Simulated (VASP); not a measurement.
# GdO (F-43m) in VASP: single point with PBE

Aim: the single point of GdO with PBE.

Everything below comes from runs of VASP 6.6.1. Logs are shortened: lines on timing, memory, paths and dates and some standing lists are left out, and cuts for length are marked.

### Step 1. The cell of the first run

The structure is cubic, space group F-43m (No. 216). Conventional cell: a = 5.456 Å, b = 5.456 Å, c = 5.456 Å, α = 90.00°, β = 90.00°, γ = 90.00°. Gd (site symmetry -43m) has 4 O at 2.36 Å within 3.1 Å. Within 3.1 Å of O (site symmetry -43m) lie 4 Gd at 2.36 Å.

### Step 2. Single point, PBE, non-collinear spin, typed start, spin-orbit coupling (20.30 Å³/atom)

INCAR

```
SYSTEM = GdO
  PREC = Accurate
  ENCUT = 520
  EDIFF = 1E-6
  ISMEAR = 0
  SIGMA = 0.05
  LREAL = .False.
  LASPH = .True.
  NELM = 150
  ALGO = Normal
  ISIF = 2
  LWAVE = .False.
  LCHARG = .False.
  MAGMOM = 0 0 7.34 0 0 0
  LORBIT = 11
  LSORBIT = .True.
  GGA_COMPAT = .False.
  LORBMOM = .True.
  LMAXMIX = 6
  GGA = PE
  NBANDS = 36
```

KPOINTS

```
Automatic mesh
0
Gamma
  12 12 12
  0 0 0
```

POSCAR

```
GdO
1.0
    0.0000000000      2.7278515562      2.7278515562
    2.7278515562      0.0000000000      2.7278515562
    2.7278515562      2.7278515562      0.0000000000
Gd O
1 1
Direct
    0.0000000000      0.0000000000      0.0000000000
    0.2500000000      0.2500000000      0.2500000000
```

Potentials or basis: VASP PAW PBE potentials, release 64 (Gd, O).

Started as:

```bash
cat potpaw_PBE.64/Gd/POTCAR potpaw_PBE.64/O/POTCAR > POTCAR
mpirun -np 1 vasp_ncl > vasp.out
```

OUTCAR:

```text
SYSTEM = GdO
   PREC = Accurate
   ENCUT = 520
   EDIFF = 1E-6
   ISMEAR = 0
   LREAL = .False.
   LASPH = .True.
   NELM = 150
   ISIF = 2
   LORBIT = 11
   LSORBIT = .True.
   GGA = PE

 ion  position               nearest neighbor table
   1  0.000  0.000  0.000-   2 2.36   2 2.36   2 2.36   2 2.36
   2  0.250  0.250  0.250-   1 2.36   1 2.36   1 2.36   1 2.36

  LATTYP: Found a face centered cubic cell.
 ALAT       =     5.4557031124

  Lattice vectors:

 A1 = (   0.0000000000,   2.7278515562,   2.7278515562)
 A2 = (   2.7278515562,   0.0000000000,   2.7278515562)
 A3 = (   2.7278515562,   2.7278515562,   0.0000000000)

Analysis of symmetry for initial positions (statically):
=====================================================================
 Subroutine PRICEL returns:
 Original cell was already a primitive cell.

 Routine SETGRP: Setting up the symmetry group for a
 face centered cubic supercell.

 Subroutine GETGRP returns: Found 24 space group operations
 (whereof 24 operations were pure point group operations)
 out of a pool of 48 trial point group operations.

The static configuration has the point symmetry T_d .

Analysis of symmetry for dynamics (positions and initial velocities):
=====================================================================
 Subroutine PRICEL returns:
 Original cell was already a primitive cell.

 Routine SETGRP: Setting up the symmetry group for a
 face centered cubic supercell.

 Subroutine GETGRP returns: Found 24 space group operations
 (whereof 24 operations were pure point group operations)
 out of a pool of 48 trial point group operations.

The dynamic configuration has the point symmetry T_d .

Analysis of structural, dynamic, and magnetic symmetry:
=====================================================================
 Subroutine PRICEL returns:
 Original cell was already a primitive cell.

 Routine SETGRP: Setting up the symmetry group for a
 face centered cubic supercell.

 Subroutine GETGRP returns: Found  4 space group operations
 (whereof  4 operations were pure point group operations)
 out of a pool of 48 trial point group operations.
[... 1121 lines left out ...]
 -----------------------------------------------------------------------------------
    total drift:                               -0.000000     -0.000000     -0.000000

  FREE ENERGIE OF THE ION-ELECTRON SYSTEM (eV)
  ---------------------------------------------------
  free  energy   TOTEN  =       -22.6556934289 eV

  energy  without entropy=      -22.6522932524  energy(sigma->0) =      -22.65399334

 orbital moment (x)

 # of ion     p       d       f       tot
 ------------------------------------------------
  1         0.000  -0.000  -0.000  -0.000
  2         0.000   0.000   0.000   0.000
 ------------------------------------------------
            0.000  -0.000  -0.000  -0.000

 orbital moment (y)

 # of ion     p       d       f       tot
 ------------------------------------------------
  1         0.000  -0.000   0.000   0.000
  2         0.000   0.000   0.000   0.000
 ------------------------------------------------
            0.000  -0.000   0.000   0.000

 orbital moment (z)

 # of ion     p       d       f       tot
 ------------------------------------------------
  1        -0.010  -0.011   0.162   0.141
  2        -0.000   0.000   0.000  -0.000
 ------------------------------------------------
           -0.010  -0.011   0.162   0.141

 Spin-Orbit-Coupling matrix elements

 Ion:    1  E_soc:     -1.2415551
 l=   1
     0.0000000    -0.1611761    -0.1607547
    -0.1611761     0.0000000    -0.1611761
    -0.1607547    -0.1611761     0.0000000
 l=   2
     0.0000000    -0.0002023     0.0000000    -0.0002023    -0.0012432
    -0.0002023     0.0000000    -0.0008799    -0.0003712    -0.0002669
     0.0000000    -0.0008799     0.0000000    -0.0008799     0.0000000
    -0.0002023    -0.0003712    -0.0008799     0.0000000    -0.0002669
    -0.0012432    -0.0002669     0.0000000    -0.0002669     0.0000000
 l=   3
     0.0000000    -0.0069408     0.0000000     0.0000000     0.0000000    -0.0066971    -0.0036839
    -0.0069408     0.0000000    -0.0105512     0.0000000    -0.0105512    -0.0071942    -0.0069408
     0.0000000    -0.0105512     0.0000000    -0.0261896    -0.0002538    -0.0107342     0.0000000
     0.0000000     0.0000000    -0.0261896     0.0000000    -0.0261896     0.0000000     0.0000000
     0.0000000    -0.0105512    -0.0002538    -0.0261896     0.0000000    -0.0107342     0.0000000
    -0.0066971    -0.0071942    -0.0107342     0.0000000    -0.0107342     0.0000000    -0.0066971
    -0.0036839    -0.0069408     0.0000000     0.0000000     0.0000000    -0.0066971     0.0000000

 Ion:    2  E_soc:     -0.0005678
 l=   1
     0.0000000    -0.0000886    -0.0001068
    -0.0000886     0.0000000    -0.0000886
    -0.0001068    -0.0000886     0.0000000
 l=   2
     0.0000000     0.0000000     0.0000000     0.0000000     0.0000000
     0.0000000     0.0000000     0.0000000     0.0000000     0.0000000
     0.0000000     0.0000000     0.0000000     0.0000000     0.0000000
     0.0000000     0.0000000     0.0000000     0.0000000     0.0000000
     0.0000000     0.0000000     0.0000000     0.0000000     0.0000000
 l=   3
     0.0000000     0.0000000     0.0000000     0.0000000     0.0000000     0.0000000     0.0000000
     0.0000000     0.0000000     0.0000000     0.0000000     0.0000000     0.0000000     0.0000000
     0.0000000     0.0000000     0.0000000     0.0000000     0.0000000     0.0000000     0.0000000
     0.0000000     0.0000000     0.0000000     0.0000000     0.0000000     0.0000000     0.0000000
     0.0000000     0.0000000     0.0000000     0.0000000     0.0000000     0.0000000     0.0000000
     0.0000000     0.0000000     0.0000000     0.0000000     0.0000000     0.0000000     0.0000000
     0.0000000     0.0000000     0.0000000     0.0000000     0.0000000     0.0000000     0.0000000

 total charge

# of ion       s       p       d       f       tot
--------------------------------------------------
    1        2.031   5.650   0.457   7.080  15.218
    2        1.567   3.414   0.000   0.000   4.981
--------------------------------------------------
tot          3.598   9.064   0.457   7.080  20.200

 magnetization (x)

# of ion       s       p       d       f       tot
--------------------------------------------------
    1        0.000   0.000   0.000   0.000   0.000
    2        0.000   0.000   0.000   0.000   0.000
--------------------------------------------------
tot          0.000   0.000   0.000   0.000   0.000

 magnetization (y)

# of ion       s       p       d       f       tot
--------------------------------------------------
    1        0.000   0.000   0.000   0.000   0.000
    2        0.000   0.000   0.000   0.000   0.000
--------------------------------------------------
tot          0.000   0.000   0.000   0.000   0.000

 magnetization (z)

# of ion       s       p       d       f       tot
--------------------------------------------------
    1        0.001  -0.054   0.173   6.693   6.814
    2        0.003  -0.021   0.000   0.000  -0.018
--------------------------------------------------
tot          0.003  -0.074   0.173   6.693   6.795
```

OSZICAR:

```text
N       E                     dE             d eps       ncg     rms          rms(c)
DAV:   1     0.207859350297E+03    0.20786E+03   -0.83193E+03 45744   0.683E+03
DAV:   2     0.398282663150E+02   -0.16803E+03   -0.13900E+03 45260   0.598E+02
[... 20 lines left out ...]
DAV:  23    -0.226556952412E+02   -0.37890E-05   -0.42993E-05 53448   0.133E-01    0.260E-01
DAV:  24    -0.226556955472E+02   -0.30599E-06   -0.36745E-05 48500   0.109E-01    0.181E-01
DAV:  25    -0.226556954474E+02    0.99812E-07   -0.29697E-05 43536   0.601E-02    0.125E-01
DAV:  26    -0.226556943610E+02    0.10864E-05   -0.23044E-05 41200   0.597E-02    0.549E-02
DAV:  27    -0.226556932445E+02    0.11166E-05   -0.71845E-06 41248   0.361E-02    0.257E-02
DAV:  28    -0.226556934289E+02   -0.18439E-06   -0.28271E-06 35212   0.197E-02
   1 F= -.22655693E+02 E0= -.22653993E+02  d E =-.340018E-02  mag=    -0.0000     0.0000     7.4934
```

It took 36 min on 1 thread of AMD EPYC 9R45 (Zen 5), shared host; peak memory 0.99 GiB.

Results:

| Item | Value |
| --- | --- |
| Free energy | -22.6557 eV |
| Pressure | -3.3 GPa |
| Net moment | 7.49 μB per cell |
| Valence electrons inside the program's atomic spheres | Gd 15.22; O 4.98 |

Moments on the atoms (μB; x, y, z):
```
Gd   0.00  0.00  6.81
O    0.00  0.00 -0.02
```

Caveat: the cell stands under tension; a cell with one magnetic atom can't hold antiferromagnetic order, which such compounds often take; semilocal functionals describe open f shells poorly, which spoils levels, moments and volumes.
